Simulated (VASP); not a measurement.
# AlN in VASP: a series of runs, part 2 of 2

VASP 6.6.1.

### 4 Single point, r2SCAN

This run uses another cell than the first one.

Input file POSCAR:

```
AlN
1.0
    3.1600000000      0.0000000000      0.0000000000
   -1.5800000000      2.7366402759      0.0000000000
    0.0000000000      0.0000000000     28.0000000000
Al N
1 1
Direct
    0.3333333333      0.6666666667      0.5101964286
    0.6666666667      0.3333333333      0.4898035714
```

Input file INCAR.step1:

```
PREC     = Accurate       # precision mode
ENCUT    = 580            # plane-wave cutoff, eV
ISMEAR   = 0              # smearing method
SIGMA    = 0.02           # smearing width, eV
LREAL    = F              # projectors in reciprocal space
LASPH    = T              # aspherical terms in the spheres
NELM     = 120            # most SCF steps
LDIPOL   = T            
IDIPOL   = 3            
DIPOL    = 0.5 0.5 0.500
NBANDS   = 11             # bands
GGA      = PE             # functional
ALGO     = Normal         # electronic algorithm
EDIFF    = 1E-5           # SCF threshold, eV
LWAVE    = T              # write WAVECAR
LCHARG   = F              # write CHGCAR
GGA_COMPAT= F            
NELMDL   = -8
```

Input file INCAR.step2:

```
PREC     = Accurate       # precision mode
ENCUT    = 580            # plane-wave cutoff, eV
EDIFF    = 1E-6           # SCF threshold, eV
ISMEAR   = 0              # smearing method
SIGMA    = 0.02           # smearing width, eV
LREAL    = F              # projectors in reciprocal space
LASPH    = T              # aspherical terms in the spheres
NELM     = 120            # most SCF steps
ALGO     = Normal         # electronic algorithm
ISIF     = 2              # what is computed and relaxed
LWAVE    = F              # write WAVECAR
LCHARG   = T              # write CHGCAR
LDIPOL   = T            
IDIPOL   = 3            
DIPOL    = 0.5 0.5 0.500
METAGGA  = R2SCAN         # meta-GGA
LMIXTAU  = T            
LELF     = T              # ELF
LVHAR    = T            
LVACPOTAV= T            
NBANDS   = 11             # bands
ISTART   = 1            
GGA_COMPAT= F
```

Input file KPOINTS:

```
regular mesh
0
Gamma
  9 9 1
```

Started as:

```sh
$ cat potpaw_PBE.64/Al/POTCAR potpaw_PBE.64/N/POTCAR > POTCAR
$ cp INCAR.step1 INCAR
$ mpirun -np 1 vasp_std > vasp.out
$ cp INCAR.step2 INCAR
$ mpirun -np 1 vasp_std > vasp.out
```

Wall time 3 min (1 thread of Intel Xeon 6975P-C (Granite Rapids), shared host); peak memory 0.46 GiB.

The run converged. Its results:

* Free energy: -16.8859 eV
* Largest force: 3.881 eV/Å
* Band gap on the k mesh: 1.96 eV

Forces in eV/Å, atoms in the order of the input:
```
Al   0.000  0.000 -3.881
N    0.000  0.000  3.881
```

Levels at points of the mesh, in eV from the valence-band top:
```tsv
k point	band 1	band 2	band 3	band 4	band 5	band 6	band 7	band 8	band 9
(0.00, 0.00, 0.00)	-13.99	-2.83	0.00	0.00	1.96	4.37	4.89	5.80	6.92
```

Caveat: the PAW data sets were made with another functional, which shifts forces and pressure a little.

### 5 Single point, r2SCAN

This run uses another cell than the first one.

Input file POSCAR:

```
AlN
1.0
    3.1600000000      0.0000000000      0.0000000000
   -1.5800000000      2.7366402759      0.0000000000
    0.0000000000      0.0000000000     28.0000000000
Al N
1 1
Direct
    0.3333333333      0.6666666667      0.5153035714
    0.6666666667      0.3333333333      0.4846964286
```

Input file INCAR.step1:

```
PREC = Accurate
ENCUT = 580
ISMEAR = 0
SIGMA = 0.02
LREAL = False
LASPH = True
NELM = 120
LDIPOL = True
IDIPOL = 3
DIPOL = 0.5 0.5 0.500
NBANDS = 11
GGA = PE
ALGO = Normal
EDIFF = 1E-5
LWAVE = True
LCHARG = False
GGA_COMPAT = False
NELMDL = -8
```

Input file INCAR.step2:

```
PREC = Accurate
ENCUT = 580
EDIFF = 1E-6
ISMEAR = 0
SIGMA = 0.02
LREAL = False
LASPH = True
NELM = 120
ALGO = Normal
ISIF = 2
LWAVE = False
LCHARG = False
LDIPOL = True
IDIPOL = 3
DIPOL = 0.5 0.5 0.500
METAGGA = R2SCAN
LMIXTAU = True
NBANDS = 11
ISTART = 1
GGA_COMPAT = False
```

Input file KPOINTS:

```
Automatic mesh
0
Gamma
  9 9 1
```

Potentials or basis: VASP PAW PBE potentials, release 64 (Al, N).

Started as:

```sh
$ cat potpaw_PBE.64/Al/POTCAR potpaw_PBE.64/N/POTCAR > POTCAR
$ cp INCAR.step1 INCAR
$ mpirun -np 1 vasp_std > vasp.out
$ cp INCAR.step2 INCAR
$ mpirun -np 1 vasp_std > vasp.out
```

OUTCAR:

```text
PREC = Accurate
   ENCUT = 580
   EDIFF = 1E-6
   ISMEAR = 0
   LREAL = False
   LASPH = True
   NELM = 120
   ISIF = 2
   METAGGA = R2SCAN
   ISTART = 1

 ion  position               nearest neighbor table
   1  0.333  0.667  0.515-   2 2.02   2 2.02   2 2.02
   2  0.667  0.333  0.485-   1 2.02   1 2.02   1 2.02

  LATTYP: Found a hexagonal cell.
 ALAT       =     3.1600000000
 C/A-ratio  =     8.8607594937

  Lattice vectors:

[... 345 lines left out ...]
 vacuum level on the upper side and lower side of the slab       (xc-potential included)        -2.102         2.093

  FORCE on cell =-STRESS in cart. coord.  units (eV):
  Direction    XX          YY          ZZ          XY          YZ          ZX
  --------------------------------------------------------------------------------------
  -------------------------------------------------------------------------------------
  Total       -2.9946136     -2.9946136     -5.0200340      0.0000000      0.0000000      0.0000000
  in kB      -19.8147476    -19.8147476    -33.2165416      0.0000000      0.0000000      0.0000000
  external PRESSURE =     -24.2820123 kB  Pullay stress =       0.0000000 kB

 VOLUME and BASIS-vectors are now :
 -----------------------------------------------------------------------------
  energy-cutoff  :      580.00
  volume of cell :      242.14
      direct lattice vectors                 reciprocal lattice vectors
     3.160000000  0.000000000  0.000000000     0.316455696  0.182705781  0.000000000
    -1.580000000  2.736640276  0.000000000     0.000000000  0.365411563  0.000000000
     0.000000000  0.000000000 28.000000000     0.000000000  0.000000000  0.035714286

 POSITION                                       TOTAL-FORCE (eV/Angst)
 -----------------------------------------------------------------------------------
     -0.00000      1.82443     14.42850         0.000000      0.000000     -5.866779
      1.58000      0.91221     13.57150        -0.000000     -0.000000      5.866779
 -----------------------------------------------------------------------------------
    total drift:                                0.000000      0.000000     -0.000033

  FREE ENERGIE OF THE ION-ELECTRON SYSTEM (eV)
  ---------------------------------------------------
  free  energy   TOTEN  =       -15.4896685173 eV

  energy  without entropy=      -15.4896685173  energy(sigma->0) =      -15.48966852

 vacuum level on the upper side and lower side of the slab        -1.088         3.183
```

OUTCAR.step1:

```text
PREC = Accurate
   ENCUT = 580
   ISMEAR = 0
   LREAL = False
   LASPH = True
   NELM = 120
   GGA = PE
   EDIFF = 1E-5
   NELMDL = -8

 ion  position               nearest neighbor table
[... 375 lines left out ...]
     -0.00000      1.82443     14.42850        -0.000000     -0.000000     -5.330987
      1.58000      0.91221     13.57150         0.000000      0.000000      5.330987
 -----------------------------------------------------------------------------------
    total drift:                               -0.000000      0.000000      0.000140

  FREE ENERGIE OF THE ION-ELECTRON SYSTEM (eV)
  ---------------------------------------------------
  free  energy   TOTEN  =       -11.6175558410 eV

  energy  without entropy=      -11.6175558410  energy(sigma->0) =      -11.61755584

 vacuum level on the upper side and lower side of the slab        -1.005         3.090
```

It took 2.8 min on 1 thread of Intel Xeon 6975P-C (Granite Rapids), shared host; peak memory 0.45 GiB.

Results:

- Free energy: -15.4897 eV
- Largest force: 5.867 eV/Å
- Band gap on the k mesh: 0.56 eV

Forces on the atoms (eV/Å):
```
Al   0.000  0.000 -5.867
N    0.000  0.000  5.867
```

Levels at points of the mesh, in eV from the valence-band top:
| k point | band 1 | band 2 | band 3 | band 4 | band 5 | band 6 | band 7 | band 8 | band 9 |
| --- | --- | --- | --- | --- | --- | --- | --- | --- | --- |
| (0.00, 0.00, 0.00) | -14.29 | -4.29 | 0.00 | 0.00 | 0.56 | 3.27 | 3.79 | 4.74 | 5.95 |

Caveat: the PAW data sets were made with another functional, which shifts forces and pressure a little.

### 6 Overview

```tsv
cell	gap on the mesh (eV)	largest force (eV/Å)
a = 3.110, b = 3.110, c = 28.000 Å, angles 90.0, 90.0, 120.0°, 2 atoms, atomic positions A	none	6.52
a = 3.160, b = 3.160, c = 28.000 Å, angles 90.0, 90.0, 120.0°, 2 atoms, atomic positions B	2.71	1.96
a = 3.160, b = 3.160, c = 28.000 Å, angles 90.0, 90.0, 120.0°, 2 atoms, atomic positions C	1.96	3.88
a = 3.160, b = 3.160, c = 28.000 Å, angles 90.0, 90.0, 120.0°, 2 atoms, atomic positions D	0.56	5.87
```

Alike in all rows: task single point; level r2SCAN; potentials or basis VASP PAW PBE potentials, release 64 (Al, N); no spin polarisation; k mesh 9 × 9 × 1; cutoff (eV) 580; smearing gaussian 0.02 eV.

Caveats: the PAW data sets were made with another functional, which shifts forces and pressure a little.

Absolute energies hang on the potentials; compare differences alone.
